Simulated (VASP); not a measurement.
# Pt (Fm-3m) in VASP: further runs

Pt is run at these levels: PBE; tasks: single point, relaxation of volume and atoms at fixed shape.

All numbers are computed with VASP 6.6.1; they aren't measurements. Logs are shortened: lines on timing, memory, paths and dates and some standing lists are left out, and cuts for length are marked.

## (1) The cell of the first run

Symmetry: Fm-3m, No. 225, cubic system. The conventional cell has a = 3.968 Å, b = 3.968 Å, c = 3.968 Å, α = 90.00°, β = 90.00°, γ = 90.00°. Pt (site symmetry m-3m) has 12 Pt at 2.81 Å within 3.7 Å.

## (2) Single point, PBE

File INCAR:

```
SYSTEM = Pt
PREC = Accurate
ENCUT = 500
EDIFF = 1E-6
ISMEAR = 1
SIGMA = 0.1
LREAL = .False.
LASPH = .True.
NELM = 120
ALGO = Normal
ISIF = 2
LWAVE = .False.
LCHARG = .False.
GGA = PE
NBANDS = 11
GGA_COMPAT = .False.
```

File KPOINTS:

```
Automatic mesh
0
Gamma
  11 11 11
  0 0 0
```

File POSCAR:

```
Pt
1.0
    0.0000000000      1.9838917933      1.9838917933
    1.9838917933      0.0000000000      1.9838917933
    1.9838917933      1.9838917933      0.0000000000
Pt
1
Direct
    0.0000000000      0.0000000000      0.0000000000
```

Potentials or basis: VASP PAW PBE potentials, release 64 (Pt).

Command:

```
$ cat potpaw_PBE.64/Pt/POTCAR > POTCAR
$ mpirun -np 1 vasp_std > vasp.out
```

OUTCAR:

```text
SYSTEM = Pt
   PREC = Accurate
   ENCUT = 500
   EDIFF = 1E-6
   ISMEAR = 1
   LREAL = .False.
   LASPH = .True.
   NELM = 120
   ISIF = 2
   GGA = PE

 ion  position               nearest neighbor table
   1  0.000  0.000  0.000-

  LATTYP: Found a face centered cubic cell.
 ALAT       =     3.9677835866

  Lattice vectors:

 A1 = (   0.0000000000,   1.9838917933,   1.9838917933)
 A2 = (   1.9838917933,   0.0000000000,   1.9838917933)
 A3 = (   1.9838917933,   1.9838917933,   0.0000000000)

Analysis of symmetry for initial positions (statically):
=====================================================================
 Subroutine PRICEL returns:
 Original cell was already a primitive cell.

 Routine SETGRP: Setting up the symmetry group for a
 face centered cubic supercell.

 Subroutine GETGRP returns: Found 48 space group operations
 (whereof 48 operations were pure point group operations)
 out of a pool of 48 trial point group operations.

The static configuration has the point symmetry O_h .

Analysis of symmetry for dynamics (positions and initial velocities):
=====================================================================
 Subroutine PRICEL returns:
 Original cell was already a primitive cell.

 Routine SETGRP: Setting up the symmetry group for a
 face centered cubic supercell.

 Subroutine GETGRP returns: Found 48 space group operations
 (whereof 48 operations were pure point group operations)
 out of a pool of 48 trial point group operations.

The dynamic configuration has the point symmetry O_h .

 Subroutine INISYM returns: Found 48 space group operations
 (whereof 48 operations are pure point group operations),
 and found     1 'primitive' translations

----------------------------------------------------------------------------------------

                                     Primitive cell

  volume of cell :      15.6165

  direct lattice vectors                    reciprocal lattice vectors
     0.000000000  1.983891793  1.983891793    -0.252029875  0.252029875  0.252029875
     1.983891793  0.000000000  1.983891793     0.252029875 -0.252029875  0.252029875
     1.983891793  1.983891793  0.000000000     0.252029875  0.252029875 -0.252029875

  length of vectors
     2.805646680  2.805646680  2.805646680     0.436528548  0.436528548  0.436528548

  position of ions in fractional coordinates (direct lattice)
     0.000000000  0.000000000  0.000000000

  ion indices of the primitive-cell ions
   primitive index   ion index
                 1           1

----------------------------------------------------------------------------------------

 KPOINTS: Automatic mesh

Automatic generation of k-mesh.
 Grid dimensions read from file:
 generate k-points for:   11   11   11

 Generating k-lattice:

  Cartesian coordinates                     Fractional coordinates (reciprocal lattice)
    -0.022911807  0.022911807  0.022911807     0.090909091  0.000000000  0.000000000
     0.022911807 -0.022911807  0.022911807     0.000000000  0.090909091  0.000000000
     0.022911807  0.022911807 -0.022911807     0.000000000  0.000000000  0.090909091

  Length of vectors
     0.039684413  0.039684413  0.039684413

  Shift w.r.t. Gamma in fractional coordinates (k-lattice)
     0.000000000  0.000000000  0.000000000

 Subroutine IBZKPT returns following result:
 ===========================================

 Found     56 irreducible k-points:

 Following reciprocal coordinates:
            Coordinates               Weight
  0.000000  0.000000  0.000000      1.000000
  0.090909  0.000000  0.000000      8.000000
  0.181818  0.000000  0.000000      8.000000
  0.272727  0.000000  0.000000      8.000000
  0.363636  0.000000  0.000000      8.000000
  0.454545  0.000000  0.000000      8.000000
[... 16 lines left out ...]
 -0.272727  0.181818  0.000000     24.000000
 -0.181818  0.181818  0.000000     12.000000
 [... further k-points ...]
   k-points           NKPTS =     56   k-points in BZ     NKDIM =     56   number of bands    NBANDS=     11
   number of dos      NEDOS =    301   number of ions     NIONS =      1
   total plane-waves  NPLWV =   8000
   dimension x,y,z NGX =    20 NGY =   20 NGZ =   20
   dimension x,y,z NGXF=    40 NGYF=   40 NGZF=   40
   ions per type =               1
   NGX,Y,Z   is equivalent  to a cutoff of  11.85, 11.85, 11.85 a.u.
   NGXF,Y,Z  is equivalent  to a cutoff of  23.70, 23.70, 23.70 a.u.
 SYSTEM =  Pt
   PREC   = accura    normal or accurate (medium, high low for compatibility)
   ISTART =      0    job   : 0-new  1-cont  2-samecut
   ICHARG =      2    charge: 1-file 2-atom 10-const
   ISPIN  =      1    spin polarized calculation?
   LNONCOLLINEAR =      F non collinear calculations
   LSORBIT =      F    spin-orbit coupling
   LASPH  =      T    aspherical Exc in radial PAW
   ENCUT  =  500.0 eV  36.75 Ry    6.06 a.u.   5.12  5.12  5.12*2*pi/ulx,y,z
   NELM   =    120;   NELMIN=  2; NELMDL= -5     # of ELM steps
   EDIFF  = 0.1E-05   stopping-criterion for ELM
   LREAL  =      F    real-space projection
   EDIFFG = 0.1E-04   stopping-criterion for IOM
   NSW    =      0    number of steps for IOM
   IBRION =     -1    ionic relax: 0-MD 1-quasi-New 2-CG
   NFREE  =      0    steps in history (QN), initial steepest desc. (CG)
   ISIF   =      2    stress and relaxation
   ISYM   =      2    0-nonsym 1-usesym 2-fastsym
   POTIM  = 0.5000    time-step for ionic-motion
   TEBEG  =    0.0;   TEEND  =   0.0 temperature during run
   PSTRESS=    0.0 pullay stress
   NELECT =      10.0000    total number of electrons
   NUPDOWN=      -1.0000    fix difference up-down
   EMIN   =  10.00;   EMAX   =-10.00  energy-range for DOS
   EFERMI =   0.00;   METHOD = LEGACY
   ISMEAR =     1;   SIGMA  =   0.10  broadening in eV -4-tet -1-fermi 0-gaus
   EFERMI_NEDOS =   21; number of points for ismear=-14 and -15
   IALGO  =     38    algorithm
   IMIX   =      4    mixing-type and parameters
     AMIX     =   0.40;   BMIX     =  1.00
     AMIX_MAG =   1.60;   BMIX_MAG =  1.00
  volume/ion in A,a.u.               =      15.62       105.39
  Fermi-wavevector in a.u.,A,eV,Ry     =   1.411064  2.666525 27.090599  1.991103
  Thomas-Fermi vector in A             =   2.532954
   LORBIT       =      0    0 simple, 1 ext, 2 COOP (PROOUT), +10 PAW based schemes
   GGA     = PE    functional components
   LHFCALC =     F    Hartree Fock is set to
   AEXX    =    0.0000 exact exchange contribution
   IVDW    =     0    specifies the selected vdW correction
   LEPSILON=     F    determine dielectric tensor
   LRPA    =     F    only Hartree local field effects (RPA)
 non-spin polarized calculation
 Methfessel and Paxton  Order N= 1 SIGMA  =   0.10
  energy-cutoff  :      500.00
  volume of cell :       15.62
 maximum number of plane-waves:       411
   NGX = 11   NGY = 11   NGZ = 11

 number of electron      10.0000002 magnetization

 Free energy of the ion-electron system (eV)
  ---------------------------------------------------
  ext. energy  EPLUGINS =         0.00000000
  ---------------------------------------------------
  free energy    TOTEN  =        -6.10294729 eV

  energy without entropy =       -6.10153349  energy(sigma->0) =       -6.10247602

 E-fermi :  10.5421     XC(G=0): -13.2843

 val. band max:       10.5419540280   @ k =  -0.4545   0.1818   0.0000
 cond. band min:      10.5484729770   @ k =   0.4545   0.0000   0.0000
 fundamental gap:      0.0065189489
 Fermi energy:        10.5420573126

 k-point     1 :       0.0000    0.0000    0.0000
  band No.  band energies     occupation
      1       0.7769      2.00000
      2       7.0139      2.00000
      3       7.0139      2.00000
      4       7.0139      2.00000
      5       9.0483      2.00000
      6       9.0483      2.00000
      7      25.3373      0.00000
      8      30.1096      0.00000
      9      30.1096      0.00000
     10      30.1096      0.00000
     11      35.3323      0.00000

 k-point     2 :       0.0909    0.0000    0.0000
  band No.  band energies     occupation
      1       1.0952      2.00000
      2       6.8822      2.00000
      3       7.1341      2.00000
      4       7.1341      2.00000
      5       8.9870      2.00000
      6       8.9870      2.00000
      7      25.8072      0.00000
      8      28.5906      0.00000
      9      30.5856      0.00000
     10      30.5856      0.00000
     11      36.7242      0.00000

 k-point     3 :       0.1818    0.0000    0.0000
  band No.  band energies     occupation
      1       1.9641      2.00000
      2       6.6463      2.00000
      3       7.3529      2.00000
      4       7.3529      2.00000
      5       8.9711      2.00000
      6       8.9711      2.00000
      7      25.9273      0.00000
      8      26.8095      0.00000
      9      31.8725      0.00000
     10      31.8725      0.00000
     11      34.6627      0.00000

 k-point     4 :       0.2727    0.0000    0.0000
  band No.  band energies     occupation
      1       3.0070      2.00000
      2       6.8099      2.00000
      3       7.3369      2.00000
      4       7.3369      2.00000
      5       9.3616      2.00000
      6       9.3616      2.00000
      7      22.9097      0.00000
      8      26.7431      0.00000
      9      32.8187      0.00000
     10      32.8187      0.00000
     11      34.0256      0.00000
[... 239 lines left out ...]
 k-point    22 :      -0.3636    0.1818    0.0000
  band No.  band energies     occupation
      1       4.5853      2.00000
      2       6.4388      2.00000
      3       7.4619      2.00000
      4       7.7287      2.00000
      5       9.8730      2.00000
      6      12.9943      0.00000
      7      17.9302      0.00000
      8      24.7679      0.00000
      9      27.4065      0.00000
     10      29.7775      0.00000
     11      35.6158      0.00000

 k-point    23 :      -0.2727    0.1818    0.0000
  band No.  band energies     occupation
      1       4.4814      2.00000
      2       6.4150      2.00000
      3       6.8555      2.00000
      4       7.8762      2.00000
      5       8.9734      2.00000
      6      11.6810     -0.00000
      7      21.1377      0.00000
      8      25.1065      0.00000
      9      27.9871      0.00000
     10      32.4562      0.00000
     11      32.8136      0.00000

 k-point    24 :      -0.1818    0.1818    0.0000
  band No.  band energies     occupation
      1       3.6297      2.00000
      2       6.1549      2.00000
      3       7.2080      2.00000
      4       8.1304      2.00000
      5       8.1917      2.00000
      6      10.5158      1.42751
      7      23.8615      0.00000
      8      26.2944      0.00000
      9      29.4501      0.00000
     10      30.6482      0.00000
     11      34.8272      0.00000

 [... further k-points ...]

------------------------ aborting loop because EDIFF is reached ----------------------------------------

  FORCE on cell =-STRESS in cart. coord.  units (eV):
  Direction    XX          YY          ZZ          XY          YZ          ZX
  --------------------------------------------------------------------------------------
  -------------------------------------------------------------------------------------
  Total       -0.0463023     -0.0463023     -0.0463023      0.0000000      0.0000000      0.0000000
  in kB       -4.7503902     -4.7503902     -4.7503902      0.0000000      0.0000000      0.0000000
  external PRESSURE =      -4.7503902 kB  Pullay stress =       0.0000000 kB

 VOLUME and BASIS-vectors are now :
 -----------------------------------------------------------------------------
  energy-cutoff  :      500.00
  volume of cell :       15.62
      direct lattice vectors                 reciprocal lattice vectors
     0.000000000  1.983891793  1.983891793    -0.252029875  0.252029875  0.252029875
     1.983891793  0.000000000  1.983891793     0.252029875 -0.252029875  0.252029875
     1.983891793  1.983891793  0.000000000     0.252029875  0.252029875 -0.252029875

 POSITION                                       TOTAL-FORCE (eV/Angst)
 -----------------------------------------------------------------------------------
      0.00000      0.00000      0.00000         0.000000      0.000000      0.000000
 -----------------------------------------------------------------------------------
    total drift:                                0.000000      0.000000      0.000000

  FREE ENERGIE OF THE ION-ELECTRON SYSTEM (eV)
  ---------------------------------------------------
  free  energy   TOTEN  =        -6.1029472861 eV

  energy  without entropy=       -6.1015334917  energy(sigma->0) =       -6.10247602
```

Run time: 7.1 s. Hardware: 1 thread of Intel Xeon 8481C, shared host; peak memory 0.13 GiB.

Results:

| Property | Result |
| --- | --- |
| Free energy | -6.1029 eV |
| Pressure | -0.5 GPa |
| Band gap on the k mesh | zero (bands 5 and 6 overlap by 1.99 eV) |

Caveat: spin-orbit coupling is left out, which moves the levels of the heavy elements.

## (3) Relaxation of volume and atoms at fixed shape, PBE

This run uses another cell than the first one, of 15.08 Å³/atom.

File INCAR:

```
ALGO = Normal
EDIFF = 1E-7
EDIFFG = -0.01
ENCUT = 500
GGA = PE
GGA_COMPAT = F
IBRION = 2
ISIF = 8
ISMEAR = 1
LASPH = T
LCHARG = F
LREAL = F
LWAVE = F
NELM = 120
NELMIN = 4
NSW = 80
PREC = Accurate
SIGMA = 0.1
```

File KPOINTS:

```
k-points
0
Gamma
  11 11 11
```

File POSCAR:

```
Pt
1.0
    0.0000000000      1.9609000000      1.9609000000
    1.9609000000      0.0000000000      1.9609000000
    1.9609000000      1.9609000000      0.0000000000
Pt
1
Direct
    0.0000000000      0.0000000000      0.0000000000
```

Potentials or basis: VASP PAW PBE potentials, release 64 (Pt).

Command:

```
$ cat potpaw_PBE.64/Pt/POTCAR > POTCAR
$ mpirun -np 1 vasp_std > vasp.out
```

It took 16 s on 1 thread of Intel Xeon 8481C, shared host; peak memory 0.14 GiB.

Results (log left out):

```
Free energy                           : -6.1026 eV
Relaxed volume                        : 15.59 Å³/atom
Relaxed cell                          : a = 2.804 Å, b = 2.804 Å, c = 2.804 Å, α = 60.00°, β = 60.00°, γ = 60.00°
Space group after relaxing (to 0.1 Å) : Fm-3m (No. 225)
Energy gained by relaxing             : 13.9 meV/atom
Ionic steps                           : 4
Pressure after relaxing               : 0.0 GPa
Band gap on the k mesh                : zero (bands 5 and 6 overlap by 1.99 eV)
```

Step by step:
| step | energy change (eV) | largest force (eV/Å) | pressure (GPa) | volume (Å³) |
| --- | --- | --- | --- | --- |
| 1 | 0.0000 | 0.0000 | 9.11 | 15.08 |
| 2 | 0.0724 | 0.0000 | -17.37 | 17.03 |
| 3 | -0.0139 | 0.0000 | -0.27 | 15.61 |
| 4 | -0.0139 | 0.0000 | -0.03 | 15.59 |

Final structure:
```yaml
crystal:
  lattice:
    - [0.00000, 1.98275, 1.98275]
    - [1.98275, 0.00000, 1.98275]
    - [1.98275, 1.98275, 0.00000]
  atoms:
    - { symbol: Pt, position: [0.00000, 0.00000, 0.00000] }
```

Levels at points of the mesh, in eV from the Fermi level:
```csv
k point,band 2,band 3,band 4,band 5,band 6,band 7,band 8,band 9
"(0.00, 0.00, 0.00)",-3.54,-3.54,-3.54,-1.50,-1.50,14.79,19.57,19.57
```

Caveat: spin-orbit coupling is left out, which moves the levels of the heavy elements. PBE usually gives volumes a little too large and moduli too small.
